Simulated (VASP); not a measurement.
A run of VASP 6.6.1:

File INCAR:

```
ALGO     = Normal         # electronic algorithm
EDIFF    = 1E-8           # SCF threshold, eV
ENCUT    = 600            # plane-wave cutoff, eV
GGA      = PS             # functional
IBRION   = 6              # ionic algorithm
ISIF     = 3              # what is computed and relaxed
ISMEAR   = -1             # smearing method
LASPH    = True           # aspherical terms in the spheres
LCHARG   = True           # write CHGCAR
LREAL    = False          # projectors in reciprocal space
LWAVE    = False          # write WAVECAR
NBANDS   = 16             # bands
NELM     = 100            # most SCF steps
NFREE    = 2            
NSW      = 1              # ionic steps
POTIM    = 0.015          # step
PREC     = Accurate       # precision mode
SIGMA    = 0.15           # smearing width, eV
```

KPOINTS

```
k-points
0
Gamma
  14 14 14
```

POSCAR

```
SiRu
1.0
    2.9103721574      0.0000000000      0.0000000000
    0.0000000000      2.9103721574      0.0000000000
    0.0000000000      0.0000000000      2.9103721574
Si Ru
1 1
Direct
    0.5000000000      0.5000000000      0.5000000000
    0.0000000000      0.0000000000      0.0000000000
```

Potentials or basis: VASP PAW PBE potentials, release 64 (Si, Ru_pv).

Run with:

```bash
$ cat potpaw_PBE.64/Si/POTCAR potpaw_PBE.64/Ru_pv/POTCAR > POTCAR
$ mpirun -np 1 vasp_std > vasp.out
```

Hardware: 1 thread of Intel(R) Xeon(R) 6975P-C (Granite Rapids) (shared host).

Estimate the wall time of this run.

Wall time 11 min on 1 thread of Intel(R) Xeon(R) 6975P-C (Granite Rapids), with other jobs on the host, peak memory 0.68 GiB. Counts: scf iterations 185, k points 120.
